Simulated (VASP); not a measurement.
# Na3VO3F3 (R3) in VASP: single point with r2SCAN

Aim: the single point of Na3VO3F3 with r2SCAN.

All numbers are computed with VASP 6.6.1; they aren't measurements. Logs are shortened: lines on timing, memory, paths and dates and some standing lists are left out, and cuts for length are marked.

### Step 1. The cell of the first run

It takes space group R3 (No. 146, trigonal). Conventional cell: a = 5.561 Å, b = 5.561 Å, c = 14.366 Å, α = 90.00°, β = 90.00°, γ = 120.00°. Na (site symmetry 3) has 3 F at 2.32 Å and 3 O at 2.34 Å within 3.1 Å. Na (site symmetry 3) has 3 F at 2.24 Å and 3 O at 2.51 Å within 3.0 Å. Within 3.0 Å of Na (site symmetry 3) lie 3 F at 2.23 Å and 3 O at 2.38 Å. F (site symmetry 1) has 1 V at 2.09 Å and 3 Na at 2.23 to 2.32 Å and 2 F at 2.55 Å and 2 O at 2.65 to 2.73 Å within 2.8 Å. O (site symmetry 1) has 1 V at 1.74 Å and 2 Na at 2.34 to 2.38 Å within 2.4 Å. V (site symmetry 3) has 3 O at 1.74 Å and 3 F at 2.09 Å within 2.3 Å.

### Step 2. Single point, r2SCAN

File POSCAR:

```
Na3VO3F3
1.0
    0.0000000000     -3.1740440000      4.5662650000
    2.6819480000     -1.6975600000     -4.5662650000
    5.7654580000      0.0000000000      0.0000000000
Na F O V
3 3 3 1
Direct
    0.2275000000      0.4550000000      0.3175000000
    0.7349000000      0.4698000000      0.7953000000
    0.5100000000      0.0200000000      0.4700000000
    0.8246000000      0.9566000000      0.6908000000
    0.3526000000      0.1772000000      0.6908000000
    0.1320000000      0.4846000000      0.6908000000
    0.2542000000      0.1548000000      0.1533000000
    0.6919000000      0.9461000000      0.1533000000
    0.9006000000      0.5925000000      0.1533000000
    0.0000000000      0.0000000000      0.0000000000
```

File INCAR.step1:

```
SYSTEM = Na3VO3F3
  PREC = Accurate
  ENCUT = 520
  ISMEAR = -1
  SIGMA = 0.1127
  LREAL = .FALSE.
  LASPH = .TRUE.
  NELM = 80
  NBANDS = 48
  GGA = PE
  ALGO = Normal
  EDIFF = 1E-4
  LWAVE = .TRUE.
  LCHARG = .FALSE.
```

File INCAR.step2:

```
SYSTEM = Na3VO3F3
  PREC = Accurate
  ENCUT = 520
  EDIFF = 1E-7
  ISMEAR = -1
  SIGMA = 0.1127
  LREAL = .FALSE.
  LASPH = .TRUE.
  NELM = 80
  ALGO = Normal
  ISIF = 2
  LWAVE = .FALSE.
  LCHARG = .FALSE.
  METAGGA = R2SCAN
  LMIXTAU = .TRUE.
  NBANDS = 48
  ISTART = 1
```

File KPOINTS:

```
Automatic mesh
0
G
  6 6 6
  0 0 0
```

Potentials or basis: VASP PAW PBE potentials, release 64 (Na_pv, F, O, V_sv).

On the command line:

```sh
> cat potpaw_PBE.64/Na_pv/POTCAR potpaw_PBE.64/F/POTCAR potpaw_PBE.64/O/POTCAR potpaw_PBE.64/V_sv/POTCAR > POTCAR
> cp INCAR.step1 INCAR
> mpirun -np 1 vasp_std > vasp.out
> cp INCAR.step2 INCAR
> mpirun -np 1 vasp_std > vasp.out
```

OUTCAR:

```text
SYSTEM = Na3VO3F3
   PREC = Accurate
   ENCUT = 520
   EDIFF = 1E-7
   ISMEAR = -1
   LREAL = .FALSE.
   LASPH = .TRUE.
   NELM = 80
   ISIF = 2
   METAGGA = R2SCAN
   ISTART = 1

 ion  position               nearest neighbor table
   1  0.227  0.455  0.318-   6 2.32   5 2.32   4 2.32   9 2.34   7 2.34   8 2.34
   2  0.735  0.470  0.795-   6 2.24   4 2.24   5 2.24
   3  0.510  0.020  0.470-   5 2.23   4 2.23   6 2.23   8 2.38   7 2.38   9 2.38
   4  0.825  0.957  0.691-  10 2.09   3 2.23   2 2.24   1 2.32
   5  0.353  0.177  0.691-  10 2.09   3 2.23   2 2.24   1 2.32
   6  0.132  0.485  0.691-  10 2.09   3 2.23   2 2.24   1 2.32
   7  0.254  0.155  0.153-  10 1.74   1 2.34   3 2.38
   8  0.692  0.946  0.153-  10 1.74   1 2.34   3 2.38
   9  0.901  0.593  0.153-  10 1.74   1 2.34   3 2.38
  10  0.000  0.000  0.000-   8 1.74   7 1.74   9 1.74   4 2.09   5 2.09   6 2.09

  LATTYP: Found a trigonal (rhomboedric) cell.
 ALAT       =     5.7654580000
 COS(alpha) =     0.5348243832

  Lattice vectors:

 A1 = (   5.7654580000,   0.0000000000,   0.0000000000)
 A2 = (   3.0835100000,   4.8716040000,   0.0000000000)
 A3 = (   3.0835100000,   1.6975600000,   4.5662650000)

Analysis of symmetry for initial positions (statically):
=====================================================================
 Subroutine PRICEL returns:
 Original cell was already a primitive cell.

 Routine SETGRP: Setting up the symmetry group for a
 trigonal (rhombohedral) supercell.

 Subroutine GETGRP returns: Found  3 space group operations
 (whereof  3 operations were pure point group operations)
 out of a pool of 12 trial point group operations.

The static configuration has the point symmetry C_3 .

Analysis of symmetry for dynamics (positions and initial velocities):
=====================================================================
 Subroutine PRICEL returns:
 Original cell was already a primitive cell.

 Routine SETGRP: Setting up the symmetry group for a
 trigonal (rhombohedral) supercell.

 Subroutine GETGRP returns: Found  3 space group operations
 (whereof  3 operations were pure point group operations)
 out of a pool of 12 trial point group operations.

The dynamic configuration has the point symmetry C_3 .

 Subroutine INISYM returns: Found  3 space group operations
 (whereof  3 operations are pure point group operations),
 and found     1 'primitive' translations

----------------------------------------------------------------------------------------

                                     Primitive cell

  volume of cell :     128.2528

  direct lattice vectors                    reciprocal lattice vectors
     0.000000000 -3.174044000  4.566265000     0.000000000 -0.205271200  0.076311861
     2.681948000 -1.697560000 -4.566265000     0.000000000 -0.205271200 -0.142685504
     5.765458000  0.000000000  0.000000000     0.173446758  0.095487069  0.066373756

  length of vectors
     5.561054879  5.561054853  5.765458000     0.218997182  0.249990837  0.208822972

  position of ions in fractional coordinates (direct lattice)
     0.227500000  0.455000000  0.317500000
     0.734900000  0.469800000  0.795300000
     0.510000000  0.020000000  0.470000000
     0.824600000  0.956600000  0.690800000
     0.352600000  0.177200000  0.690800000
     0.132000000  0.484600000  0.690800000
     0.254200000  0.154800000  0.153300000
     0.691900000  0.946100000  0.153300000
     0.900600000  0.592500000  0.153300000
     0.000000000  0.000000000  0.000000000

  ion indices of the primitive-cell ions
   primitive index   ion index
                 1           1
                 2           2
                 3           3
                 4           4
                 5           5
                 6           6
                 7           7
                 8           8
                 9           9
                10          10

----------------------------------------------------------------------------------------

 KPOINTS: Automatic mesh

Automatic generation of k-mesh.
 Grid dimensions read from file:
 generate k-points for:    6    6    6

 Generating k-lattice:

  Cartesian coordinates                     Fractional coordinates (reciprocal lattice)
     0.000000000 -0.034211867  0.012718643     0.166666667 -0.000000000  0.000000000
     0.000000000 -0.034211867 -0.023780917     0.000000000  0.166666667  0.000000000
     0.028907793  0.015914511  0.011062293     0.000000000  0.000000000  0.166666667

  Length of vectors
     0.036499530  0.041665140  0.034803829

  Shift w.r.t. Gamma in fractional coordinates (k-lattice)
     0.000000000  0.000000000  0.000000000

 Subroutine IBZKPT returns following result:
 ===========================================

 Found     40 irreducible k-points:

 Following reciprocal coordinates:
            Coordinates               Weight
  0.000000  0.000000  0.000000      1.000000
  0.166667 -0.000000  0.000000      6.000000
  0.333333 -0.000000  0.000000      6.000000
  0.500000  0.000000  0.000000      3.000000
 -0.000000  0.166667  0.000000      6.000000
  0.166667  0.166667  0.000000      6.000000
[... 16 lines left out ...]
  0.166667  0.333333  0.166667      6.000000
  0.166667  0.500000 -0.166667      6.000000
 [... further k-points ...]
   k-points           NKPTS =     40   k-points in BZ     NKDIM =     40   number of bands    NBANDS=     48
   number of dos      NEDOS =    301   number of ions     NIONS =     10
   total plane-waves  NPLWV =  84672
   dimension x,y,z NGX =    42 NGY =   42 NGZ =   48
   dimension x,y,z NGXF=    84 NGYF=   84 NGZF=   96
   ions per type =               3   3   3   1
   NGX,Y,Z   is equivalent  to a cutoff of  12.56, 12.56, 13.84 a.u.
   NGXF,Y,Z  is equivalent  to a cutoff of  25.11, 25.11, 27.68 a.u.
 SYSTEM =  Na3VO3F3
   PREC   = accura    normal or accurate (medium, high low for compatibility)
   ISTART =      1    job   : 0-new  1-cont  2-samecut
   ICHARG =      0    charge: 1-file 2-atom 10-const
   ISPIN  =      1    spin polarized calculation?
   LNONCOLLINEAR =      F non collinear calculations
   LSORBIT =      F    spin-orbit coupling
   LASPH  =      T    aspherical Exc in radial PAW
   ENCUT  =  520.0 eV  38.22 Ry    6.18 a.u.  10.34 10.34 10.72*2*pi/ulx,y,z
   NELM   =     80;   NELMIN=  2; NELMDL=  0     # of ELM steps
   EDIFF  = 0.1E-06   stopping-criterion for ELM
   LREAL  =      F    real-space projection
   EDIFFG = 0.1E-05   stopping-criterion for IOM
   NSW    =      0    number of steps for IOM
   IBRION =     -1    ionic relax: 0-MD 1-quasi-New 2-CG
   NFREE  =      0    steps in history (QN), initial steepest desc. (CG)
   ISIF   =      2    stress and relaxation
   ISYM   =      2    0-nonsym 1-usesym 2-fastsym
   POTIM  = 0.5000    time-step for ionic-motion
   TEBEG  =    0.0;   TEEND  =   0.0 temperature during run
   PSTRESS=    0.0 pullay stress
   NELECT =      73.0000    total number of electrons
   NUPDOWN=      -1.0000    fix difference up-down
   EMIN   =  10.00;   EMAX   =-10.00  energy-range for DOS
   EFERMI =   0.00;   METHOD = LEGACY
   ISMEAR =    -1;   SIGMA  =   0.11  broadening in eV -4-tet -1-fermi 0-gaus
   EFERMI_NEDOS =   21; number of points for ismear=-14 and -15
   IALGO  =     38    algorithm
   IMIX   =      4    mixing-type and parameters
     AMIX     =   0.40;   BMIX     =  1.00
     AMIX_MAG =   1.60;   BMIX_MAG =  1.00
  volume/ion in A,a.u.               =      12.83        86.55
  Fermi-wavevector in a.u.,A,eV,Ry     =   1.356730  2.563848 25.044472  1.840717
  Thomas-Fermi vector in A             =   2.483709
   LORBIT       =      0    0 simple, 1 ext, 2 COOP (PROOUT), +10 PAW based schemes
   METAGGA = R2SCAN    functional components
   LHFCALC =     F    Hartree Fock is set to
   AEXX    =    0.0000 exact exchange contribution
   IVDW    =     0    specifies the selected vdW correction
   LEPSILON=     F    determine dielectric tensor
   LRPA    =     F    only Hartree local field effects (RPA)
 non-spin polarized calculation
  energy-cutoff  :      520.00
  volume of cell :      128.25
 maximum number of plane-waves:      3478
 NGX is ok and might be reduce to    42

 number of electron      73.0000001 magnetization

 Free energy of the ion-electron system (eV)
  ---------------------------------------------------
  ext. energy  EPLUGINS =         0.00000000
  ---------------------------------------------------
  free energy    TOTEN  =       -76.76833369 eV

  energy without entropy =      -76.48547470  energy(sigma->0) =      -76.62690420

 E-fermi :  -1.1426     XC(G=0):  -9.9065

 val. band max:       -1.2111262041   @ k =   0.3333   0.3333   0.1667
 cond. band min:       2.4209157187   @ k =   0.0000   0.0000   0.5000
 fundamental gap:      3.6320419228
 Fermi energy:        -1.1426375211

 k-point     1 :       0.0000    0.0000    0.0000
  band No.  band energies     occupation
      1     -67.5567      2.00000
      2     -40.2841      2.00000
      3     -40.2841      2.00000
      4     -40.2331      2.00000
      5     -23.0630      2.00000
      6     -22.7841      2.00000
[... 40 lines left out ...]
     47      12.2740      0.00000
     48      12.6903      0.00000

 k-point     2 :       0.1667   -0.0000    0.0000
  band No.  band energies     occupation
      1     -67.5567      2.00000
      2     -40.2841      2.00000
      3     -40.2841      2.00000
      4     -40.2331      2.00000
      5     -23.0801      2.00000
      6     -22.7853      2.00000
[... 40 lines left out ...]
     47      12.0986      0.00000
     48      12.6041      0.00000

 k-point     3 :       0.3333   -0.0000    0.0000
  band No.  band energies     occupation
      1     -67.5567      2.00000
      2     -40.2842      2.00000
      3     -40.2841      2.00000
      4     -40.2331      2.00000
      5     -23.1098      2.00000
      6     -22.7878      2.00000
[... 40 lines left out ...]
     47      12.0835      0.00000
     48      12.2384      0.00000

 k-point     4 :       0.5000    0.0000    0.0000
  band No.  band energies     occupation
      1     -67.5567      2.00000
      2     -40.2842      2.00000
      3     -40.2841      2.00000
      4     -40.2331      2.00000
      5     -23.1229      2.00000
      6     -22.7890      2.00000
[... 958 lines left out ...]
     47      12.2316      0.00000
     48      12.5312      0.00000

 k-point    23 :       0.1667    0.3333    0.1667
  band No.  band energies     occupation
      1     -67.5567      2.00000
      2     -40.2842      2.00000
      3     -40.2841      2.00000
      4     -40.2331      2.00000
      5     -23.1210      2.00000
      6     -22.7897      2.00000
[... 40 lines left out ...]
     47      11.5432      0.00000
     48      12.6661      0.00000

 k-point    24 :       0.1667    0.5000   -0.1667
  band No.  band energies     occupation
      1     -67.5567      2.00000
      2     -40.2842      2.00000
      3     -40.2841      2.00000
      4     -40.2331      2.00000
      5     -23.1207      2.00000
      6     -22.7896      2.00000
[... 40 lines left out ...]
     47      11.8469      0.00000
     48      12.3681      0.00000

 [... further k-points ...]

------------------------ aborting loop because EDIFF is reached ----------------------------------------

  FORCE on cell =-STRESS in cart. coord.  units (eV):
  Direction    XX          YY          ZZ          XY          YZ          ZX
  --------------------------------------------------------------------------------------
  -------------------------------------------------------------------------------------
  Total       -3.1106182     -3.3487324     -3.4022422      0.1880891      0.0719712      0.1307403
  in kB      -38.8588896    -41.8334924    -42.5019544      2.3496723      0.8990890      1.6332521
  external PRESSURE =     -41.0647788 kB  Pullay stress =       0.0000000 kB

 VOLUME and BASIS-vectors are now :
 -----------------------------------------------------------------------------
  energy-cutoff  :      520.00
  volume of cell :      128.25
      direct lattice vectors                 reciprocal lattice vectors
     0.000000000 -3.174044000  4.566265000     0.000000000 -0.205271200  0.076311861
     2.681948000 -1.697560000 -4.566265000     0.000000000 -0.205271200 -0.142685504
     5.765458000  0.000000000  0.000000000     0.173446758  0.095487069  0.066373756

 POSITION                                       TOTAL-FORCE (eV/Angst)
 -----------------------------------------------------------------------------------
      3.05082     -1.49448     -1.03883         0.132922      0.073178      0.050866
      5.84525     -3.13012      1.21052         0.010901      0.006001      0.004172
      2.76340     -1.65271      2.23747         0.149495      0.082301      0.057208
      6.54833     -4.24120     -0.60275         0.385257      0.052353      0.117482
      4.45802     -1.41998      0.80092         0.314505      0.256877      0.008134
      5.28245     -1.24161     -1.61007         0.250281      0.213795      0.237942
      1.29901     -1.06962      0.45389        -0.893875      0.948596     -0.276201
      3.42124     -3.80218     -1.16074        -0.417519     -0.793616      0.985385
      2.47290     -3.86435      1.40687         0.323461     -0.698864     -1.087242
      0.00000      0.00000      0.00000        -0.255429     -0.140621     -0.097746
 -----------------------------------------------------------------------------------
    total drift:                                0.012063      0.005778      0.003567

  FREE ENERGIE OF THE ION-ELECTRON SYSTEM (eV)
  ---------------------------------------------------
  free  energy   TOTEN  =       -76.7683336906 eV

  energy  without entropy=      -76.4854747022  energy(sigma->0) =      -76.62690420
```

Wall time 24 min (1 thread of Intel Xeon Platinum 8175M at 2.50GHz (Skylake/Cascade Lake), shared host); peak memory 0.44 GiB.

What came out:

| Quantity | Value |
| --- | --- |
| Free energy | -76.7683 eV |
| Pressure | -4.1 GPa |
| Largest force | 1.332 eV/Å |
| Band gap on the k mesh | zero (an odd number of electrons rules out a gap without spin polarisation) |

Forces on the atoms (eV/Å):
```
Na   0.133  0.073  0.051
Na   0.011  0.006  0.004
Na   0.149  0.082  0.057
F    0.385  0.052  0.117
F    0.315  0.257  0.008
F    0.250  0.214  0.238
O   -0.894  0.949 -0.276
O   -0.418 -0.794  0.985
O    0.323 -0.699 -1.087
V   -0.255 -0.141 -0.098
```

Caveat: the cell stands under tension; the PAW data sets were made with another functional, which shifts forces and pressure a little; an odd number of electrons without spin polarisation forces a metal; a magnetic or distorted state may lie lower; the run has no spin polarisation; semilocal functionals often make such compounds metallic where correlation or magnetic order opens a gap, which also shifts bond lengths. With open d or f shells a metallic result of r2SCAN can be an artefact of self-interaction; +U or a hybrid may open a gap.

The gap in the log of VASP goes by the Fermi energy; the results here count the filled bands.